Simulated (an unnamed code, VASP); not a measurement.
**AlAs in VASP and in the unnamed code**

```xyz
2
Lattice="-0.0146 2.8234 2.8510 2.8234 -0.0146 2.8510 2.8088 2.8088 0.0000" Properties=species:S:1:pos:R:3 pbc="T T T"
Al    0.0000    0.0000   -0.0047
As    1.4044    1.4044    1.4302
```

Change from the starting cell: strained cell.

Alike in both runs: task relaxation of the atoms; functional PBEsol; k mesh 8 × 8 × 8; occupations gaussian, width 0.02 eV; no spin polarisation.

|  | VASP | unnamed code |
| --- | --- | --- |
| version | VASP 6.6.1 | unnamed code |
| potentials or method | VASP PAW PBE potentials, release 64 (Al, As) | scalar-relativistic, plane waves, PAW |
| plane-wave cutoff (eV) | 450 | 420 |
| valence electrons in the cell | 8 | 18 |

|  | VASP | unnamed code | unnamed code less VASP |
| --- | --- | --- | --- |
| gap on the k mesh at the Fermi level, each at its own relaxed structure (eV) | 1.25 | 1.26 | +0.013 |

VASP's potentials were made for PBE, not for PBEsol, and the unnamed code warns of the same on its side. VASP's potentials hold 8 valence electrons a cell and the unnamed code's 18, so a difference there can come from the potentials and not from the codes. The unnamed code's warnings: stress scf threshold loose.

Run times:

|  | VASP | unnamed code |
| --- | --- | --- |
| wall time | not given | 3 s |
| run on | 1 core | 4 threads |
| processor | virtual AMD Turin | Intel Xeon Platinum 8375C (Ice Lake) |
| launch command | `mpirun -np 1 vasp_std > vasp.out` | `dft run input.yaml --threads 4 --pin off --max-ram 10240MiB --backend cpu --events-out ev --progress --plain --runs-dir out` |

Each run was timed once on a host shared with other jobs, which can slow it. The unnamed code's time covers its whole relaxation, of 2 steps. The unnamed code was a development build.
